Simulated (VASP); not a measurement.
# WSe2 in VASP: further runs

WSe2 is run at these levels: PBE+D3(BJ); tasks: single point.

Everything below comes from runs of VASP 6.6.1. Logs are shortened: lines on timing, memory, paths and dates and some standing lists are left out, and cuts for length are marked.

## 1. The cell of the first run

The cell holds a slab with vacuum, 3 atoms: a = 3.154 Å, b = 3.154 Å, c = 32.000 Å, α = 90.00°, β = 90.00°, γ = 120.00°.

## 2. Single point, PBE+D3(BJ)

The input, INCAR:

```
ALGO = Normal
DIPOL = 0.5 0.5 0.500
EDIFF = 1E-6
ENCUT = 400
GGA = PE
GGA_COMPAT = F
IDIPOL = 3
ISIF = 2
ISMEAR = 0
IVDW = 12
LASPH = T
LCHARG = F
LDIPOL = T
LREAL = F
LWAVE = F
NBANDS = 20
NELM = 120
NELMDL = -8
PREC = Accurate
SIGMA = 0.02
```

The input, KPOINTS:

```
k-points
0
Gamma
  9 9 1
```

The input, POSCAR:

```
WSe2
1.0
    3.1540000000      0.0000000000      0.0000000000
   -1.5770000000      2.7314441235      0.0000000000
    0.0000000000      0.0000000000     32.0000000000
W Se
1 2
Direct
    0.0000000000      0.0000000000      0.5000000000
    0.3333333333      0.6666666667      0.5526406250
    0.3333333333      0.6666666667      0.4473593750
```

Potentials or basis: VASP PAW PBE potentials, release 64 (W_sv, Se).

The run is started by

```bash
> cat potpaw_PBE.64/W_sv/POTCAR potpaw_PBE.64/Se/POTCAR > POTCAR
> mpirun -np 1 vasp_std > vasp.out
```

OUTCAR:

```text
EDIFF = 1E-6
   ENCUT = 400
   GGA = PE
   ISIF = 2
   ISMEAR = 0
   IVDW = 12
   LASPH = T
   LREAL = F
   NELM = 120
   NELMDL = -8
   PREC = Accurate
 IVDW          = 12

 ion  position               nearest neighbor table
   1  0.000  0.000  0.500-   2 2.48   3 2.48   2 2.48   3 2.48   2 2.48   3 2.48
   2  0.333  0.667  0.553-   1 2.48   1 2.48   1 2.48
   3  0.333  0.667  0.447-   1 2.48   1 2.48   1 2.48

  LATTYP: Found a hexagonal cell.
 ALAT       =     3.1540000000
 C/A-ratio  =    10.1458465441

  Lattice vectors:

 A1 = (   3.1540000000,   0.0000000000,   0.0000000000)
 A2 = (  -1.5770000000,   2.7314441235,   0.0000000000)
 A3 = (   0.0000000000,   0.0000000000,  32.0000000000)

Analysis of symmetry for initial positions (statically):
=====================================================================
 Subroutine PRICEL returns:
 Original cell was already a primitive cell.

 Routine SETGRP: Setting up the symmetry group for a
 hexagonal supercell.

 Subroutine GETGRP returns: Found 12 space group operations
 (whereof 12 operations were pure point group operations)
 out of a pool of 24 trial point group operations.

The static configuration has the point symmetry D_3h.

Analysis of symmetry for dynamics (positions and initial velocities):
=====================================================================
 Subroutine PRICEL returns:
 Original cell was already a primitive cell.

 Routine SETGRP: Setting up the symmetry group for a
 hexagonal supercell.

 Subroutine GETGRP returns: Found 12 space group operations
 (whereof 12 operations were pure point group operations)
 out of a pool of 24 trial point group operations.

The dynamic configuration has the point symmetry D_3h.

 Subroutine INISYM returns: Found 12 space group operations
 (whereof 12 operations are pure point group operations),
 and found     1 'primitive' translations

----------------------------------------------------------------------------------------

                                     Primitive cell

  volume of cell :     275.6792

  direct lattice vectors                    reciprocal lattice vectors
     3.154000000  0.000000000  0.000000000     0.317057705  0.183053351  0.000000000
    -1.577000000  2.731444124  0.000000000     0.000000000  0.366106702  0.000000000
     0.000000000  0.000000000 32.000000000     0.000000000  0.000000000  0.031250000

  length of vectors
     3.154000000  3.154000000 32.000000000     0.366106702  0.366106702  0.031250000

  position of ions in fractional coordinates (direct lattice)
     0.000000000  0.000000000  0.500000000
     0.333333333  0.666666667  0.552640625
     0.333333333  0.666666667  0.447359375

  ion indices of the primitive-cell ions
   primitive index   ion index
                 1           1
                 2           2
                 3           3

----------------------------------------------------------------------------------------

 KPOINTS: k-points

Automatic generation of k-mesh.
 Grid dimensions read from file:
 generate k-points for:    9    9    1

 Generating k-lattice:

  Cartesian coordinates                     Fractional coordinates (reciprocal lattice)
     0.035228634  0.020339261  0.000000000     0.111111111  0.000000000  0.000000000
     0.000000000  0.040678522  0.000000000     0.000000000  0.111111111  0.000000000
     0.000000000  0.000000000  0.031250000     0.000000000  0.000000000  1.000000000

  Length of vectors
     0.040678522  0.040678522  0.031250000

  Shift w.r.t. Gamma in fractional coordinates (k-lattice)
     0.000000000  0.000000000  0.000000000

 Subroutine IBZKPT returns following result:
 ===========================================

 Found     12 irreducible k-points:

 Following reciprocal coordinates:
            Coordinates               Weight
  0.000000  0.000000  0.000000      1.000000
  0.111111  0.000000  0.000000      6.000000
  0.222222  0.000000  0.000000      6.000000
  0.333333  0.000000  0.000000      6.000000
  0.444444  0.000000  0.000000      6.000000
  0.111111  0.111111  0.000000      6.000000
  0.222222  0.111111  0.000000     12.000000
  0.333333  0.111111  0.000000     12.000000
  0.444444  0.111111  0.000000      6.000000
  0.222222  0.222222  0.000000      6.000000
  0.333333  0.222222  0.000000     12.000000
  0.333333  0.333333  0.000000      2.000000
   k-points           NKPTS =     12   k-points in BZ     NKDIM =     12   number of bands    NBANDS=     20
   number of dos      NEDOS =    301   number of ions     NIONS =      3
   total plane-waves  NPLWV = 120960
   dimension x,y,z NGX =    24 NGY =   24 NGZ =  210
   dimension x,y,z NGXF=    48 NGYF=   48 NGZF=  420
   ions per type =               1   2
   NGX,Y,Z   is equivalent  to a cutoff of  12.65, 12.65, 10.91 a.u.
   NGXF,Y,Z  is equivalent  to a cutoff of  25.30, 25.30, 21.82 a.u.
 SYSTEM =  unknown system
   PREC   = accura    normal or accurate (medium, high low for compatibility)
   ISTART =      0    job   : 0-new  1-cont  2-samecut
   ICHARG =      2    charge: 1-file 2-atom 10-const
   ISPIN  =      1    spin polarized calculation?
   LNONCOLLINEAR =      F non collinear calculations
   LSORBIT =      F    spin-orbit coupling
   LASPH  =      T    aspherical Exc in radial PAW
   ENCUT  =  400.0 eV  29.40 Ry    5.42 a.u.   5.14  5.14 52.18*2*pi/ulx,y,z
   NELM   =    120;   NELMIN=  2; NELMDL= -8     # of ELM steps
   EDIFF  = 0.1E-05   stopping-criterion for ELM
   LREAL  =      F    real-space projection
[... 7 lines left out ...]
   TEBEG  =    0.0;   TEEND  =   0.0 temperature during run
   PSTRESS=    0.0 pullay stress
   NELECT =      26.0000    total number of electrons
   NUPDOWN=      -1.0000    fix difference up-down
   EMIN   =  10.00;   EMAX   =-10.00  energy-range for DOS
   EFERMI =   0.00;   METHOD = LEGACY
   ISMEAR =     0;   SIGMA  =   0.02  broadening in eV -4-tet -1-fermi 0-gaus
   EFERMI_NEDOS =   21; number of points for ismear=-14 and -15
   IALGO  =     38    algorithm
   IMIX   =      4    mixing-type and parameters
     AMIX     =   0.40;   BMIX     =  1.00
     AMIX_MAG =   1.60;   BMIX_MAG =  1.00
  volume/ion in A,a.u.               =      91.89       620.13
  Fermi-wavevector in a.u.,A,eV,Ry     =   0.745186  1.408197  7.555342  0.555302
  Thomas-Fermi vector in A             =   1.840714
   LORBIT       =      0    0 simple, 1 ext, 2 COOP (PROOUT), +10 PAW based schemes
   GGA     = PE    functional components
   LHFCALC =     F    Hartree Fock is set to
   AEXX    =    0.0000 exact exchange contribution
   IVDW    =    12    specifies the selected vdW correction
   LEPSILON=     F    determine dielectric tensor
   LRPA    =     F    only Hartree local field effects (RPA)
 non-spin polarized calculation
 Gauss-broadening in eV      SIGMA  =   0.02
  energy-cutoff  :      400.00
  volume of cell :      275.68
 maximum number of plane-waves:      5040
 NGX is ok and might be reduce to    24
   NGX = 11   NGY = 11   NGZ =105

 dipolmoment           0.000000      0.000000      0.000000 electrons x Angstroem

 number of electron      25.9999996 magnetization

 dipolmoment           0.000000      0.000000     -0.000000 electrons x Angstroem

 Free energy of the ion-electron system (eV)
  ---------------------------------------------------
  ext. energy  EPLUGINS =         0.00000000
  ---------------------------------------------------
  free energy    TOTEN  =       -21.30956116 eV

  energy without entropy =      -21.30956116  energy(sigma->0) =      -21.30956116

 E-fermi :  -2.3005     XC(G=0):  -2.6365

 val. band max:       -2.5836867771   @ k =   0.3333   0.3333   0.0000
 cond. band min:      -0.8839735611   @ k =   0.2222   0.1111   0.0000
 fundamental gap:      1.6997132161
 Fermi energy:        -2.3005304909

 k-point     1 :       0.0000    0.0000    0.0000
  band No.  band energies     occupation
      1     -76.3842      2.00000
      2     -40.7545      2.00000
      3     -40.4801      2.00000
      4     -40.4801      2.00000
      5     -17.9423      2.00000
      6     -16.5869      2.00000
[... 12 lines left out ...]
     19       1.9960      0.00000
     20       2.4412      0.00000

 k-point     2 :       0.1111    0.0000    0.0000
  band No.  band energies     occupation
      1     -76.3819      2.00000
      2     -40.7459      2.00000
      3     -40.5243      2.00000
      4     -40.4903      2.00000
      5     -17.7216      2.00000
      6     -16.4724      2.00000
[... 12 lines left out ...]
     19       2.2683      0.00000
     20       2.7043      0.00000

 k-point     3 :       0.2222    0.0000    0.0000
  band No.  band energies     occupation
      1     -76.3761      2.00000
      2     -40.7239      2.00000
      3     -40.6347      2.00000
      4     -40.5160      2.00000
      5     -17.1076      2.00000
      6     -16.1549      2.00000
[... 12 lines left out ...]
     19       3.0177      0.00000
     20       3.4421      0.00000

 k-point     4 :       0.3333    0.0000    0.0000
  band No.  band energies     occupation
      1     -76.3696      2.00000
      2     -40.7577      2.00000
      3     -40.6989      2.00000
      4     -40.5450      2.00000
      5     -16.2621      2.00000
      6     -15.7295      2.00000
[... 153 lines left out ...]
 k-point    11 :       0.3333    0.2222    0.0000
  band No.  band energies     occupation
      1     -76.3635      2.00000
      2     -40.7927      2.00000
      3     -40.6753      2.00000
      4     -40.6534      2.00000
      5     -15.2568      2.00000
      6     -15.2185      2.00000
[... 12 lines left out ...]
     19       5.2359      0.00000
     20       5.8153      0.00000

 k-point    12 :       0.3333    0.3333    0.0000
  band No.  band energies     occupation
      1     -76.3623      2.00000
      2     -40.7541      2.00000
      3     -40.7188      2.00000
      4     -40.6709      2.00000
      5     -15.1038      2.00000
      6     -15.0475      2.00000
[... 12 lines left out ...]
     19       4.3843      0.00000
     20       6.2140      0.00000

------------------------ aborting loop because EDIFF is reached ----------------------------------------

 vacuum level on the upper side and lower side of the slab       (xc-potential included)        -0.007        -0.007

 Edisp (eV)   -1.10092

 E8    (eV) :    -0.5230

  FORCE on cell =-STRESS in cart. coord.  units (eV):
  Direction    XX          YY          ZZ          XY          YZ          ZX
  --------------------------------------------------------------------------------------
  -------------------------------------------------------------------------------------
  Total       5.21294     5.21294     3.49826     0.00000     0.00000    -0.00000
  in kB      30.29629    30.29629    20.33101     0.00000     0.00000    -0.00000
  external pressure =       26.97 kB  Pullay stress =        0.00 kB

 VOLUME and BASIS-vectors are now :
 -----------------------------------------------------------------------------
  energy-cutoff  :      400.00
  volume of cell :      275.68
      direct lattice vectors                 reciprocal lattice vectors
     3.154000000  0.000000000  0.000000000     0.317057705  0.183053351  0.000000000
    -1.577000000  2.731444124  0.000000000     0.000000000  0.366106702  0.000000000
     0.000000000  0.000000000 32.000000000     0.000000000  0.000000000  0.031250000

 POSITION                                       TOTAL-FORCE (eV/Angst)
 -----------------------------------------------------------------------------------
      0.00000      0.00000     16.00000        -0.000000      0.000000     -0.000000
     -0.00000      1.82096     17.68450         0.000000     -0.000000      1.046545
     -0.00000      1.82096     14.31550         0.000000      0.000000     -1.046545
 -----------------------------------------------------------------------------------
    total drift:                                0.000000     -0.000000     -0.000000

  FREE ENERGIE OF THE ION-ELECTRON SYSTEM (eV)
  ---------------------------------------------------
  free  energy   TOTEN  =       -22.4104787299 eV

  energy  without entropy=      -22.4104787299  energy(sigma->0) =      -22.41047873

 vacuum level on the upper side and lower side of the slab         2.402         2.402
```

It took 99 s on 1 thread of Intel Xeon 8481C, shared host; peak memory 0.35 GiB.

What came out:

* Free energy: -22.4105 eV
* Largest force: 1.047 eV/Å
* Band gap on the k mesh: 1.70 eV (least direct gap 2.16 eV)
* Dispersion energy per atom: -0.367 eV

Forces on the atoms (eV/Å):
```
W    0.000  0.000  0.000
Se   0.000  0.000  1.047
Se   0.000  0.000 -1.047
```

Levels at points of the mesh, in eV from the valence-band top:
```tsv
k point	band 10	band 11	band 12	band 13	band 14	band 15	band 16	band 17
(0.00, 0.00, 0.00)	-2.22	-0.93	-0.93	-0.77	3.46	3.46	3.63	3.63
```

Caveat: spin-orbit coupling is left out, which moves the levels of the heavy elements.

## 3. Single point, PBE+D3(BJ)

This run uses another cell than the first one.

The input, INCAR:

```
SYSTEM = WSe2
PREC = Accurate ; ENCUT = 400
EDIFF = 1E-6 ; ISMEAR = 0
SIGMA = 0.02 ; LREAL = .FALSE.
LASPH = .TRUE. ; NELM = 120
ALGO = Normal ; ISIF = 2
LWAVE = .FALSE. ; LCHARG = .TRUE.
LDIPOL = .TRUE. ; IDIPOL = 3
DIPOL = 0.5 0.5 0.500 ; GGA = PE
IVDW = 12 ; LELF = .TRUE.
LVHAR = .TRUE. ; LVACPOTAV = .TRUE.
NBANDS = 20 ; GGA_COMPAT = .FALSE.
NELMDL = -8
```

The input, KPOINTS:

```
Automatic mesh
0
G
  9 9 1
  0 0 0
```

The input, POSCAR:

```
WSe2
1.0
    3.3300000000      0.0000000000      0.0000000000
   -1.6650000000      2.8838645946      0.0000000000
    0.0000000000      0.0000000000     32.0000000000
W Se
1 2
Direct
    0.0000000000      0.0000000000      0.5000000000
    0.3333333333      0.6666666667      0.5517187500
    0.3333333333      0.6666666667      0.4482812500
```

Potentials or basis: VASP PAW PBE potentials, release 64 (W_sv, Se).

The run is started by

```bash
> cat potpaw_PBE.64/W_sv/POTCAR potpaw_PBE.64/Se/POTCAR > POTCAR
> mpirun -np 1 vasp_std > vasp.out
```

It took 95 s on 1 thread of Intel Xeon (Emerald Rapids), shared host; peak memory 0.36 GiB.

It converged, with:

```
Free energy                : -22.6043 eV
Largest force              : 0.280 eV/Å
Band gap on the k mesh     : 1.47 eV
Dispersion energy per atom : -0.330 eV
```

Forces on the atoms (eV/Å):
```
W    0.000  0.000  0.000
Se   0.000  0.000  0.280
Se   0.000  0.000 -0.280
```

Levels at points of the mesh, in eV from the valence-band top:
```csv
k point,band 10,band 11,band 12,band 13,band 14,band 15,band 16,band 17
"(0.00, 0.00, 0.00)",-2.04,-1.31,-1.31,-0.21,2.91,2.91,3.12,3.12
```

Caveat: spin-orbit coupling is left out, which moves the levels of the heavy elements.
